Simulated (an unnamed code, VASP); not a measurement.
One calculation of KCl, two programs

```xyz
2
Lattice="0.0000 3.1892 3.1892 3.1892 0.0000 3.1892 3.1892 3.1892 0.0000" Properties=species:S:1:pos:R:3 pbc="T T T"
K     0.0000    0.0000    0.0000
Cl    3.1892    3.1892    3.1892
```

Alike in both runs: task relaxation of cell and atoms; functional PBE; k mesh 6 × 6 × 6; no spin polarisation.

```csv
,VASP,unnamed code
version,VASP 6.6.1,unnamed code
potentials or method,"VASP PAW PBE potentials, release 64 (K_sv, Cl)","scalar-relativistic, plane waves, PAW"
plane-wave cutoff (eV),500,420
occupations,"gaussian, width 0.01 eV",fixed
valence electrons in the cell,16,16
```

```tsv
	VASP	unnamed code	unnamed code less VASP
gap on the k mesh at the Fermi level, each at its own relaxed structure (eV)	5.04	5.05	+0.003
relaxed volume (Å³/atom)	32.49	32.49	-0.003
relaxed length of the cell vector where the two differ most in proportion (Å)	4.513	4.512	-0.0002
```

Run times:

|  | VASP | unnamed code |
| --- | --- | --- |
| wall time | not given | 1.6 s |
| run on | 1 core | 1 thread |
| processor | Intel Xeon (Emerald Rapids) | not recorded |
| launch command | `mpirun -np 1 vasp_std > vasp.out` | `dft run input.yaml --threads 1 --pin off --max-ram 2560MiB --backend cpu --events-out ev --progress --plain --runs-dir out` |

Each time is that of a single run on a host shared with other jobs, which can slow it. The unnamed code's time covers its whole relaxation, of 4 steps. The unnamed code was a development build. These times show the scale of the cost.
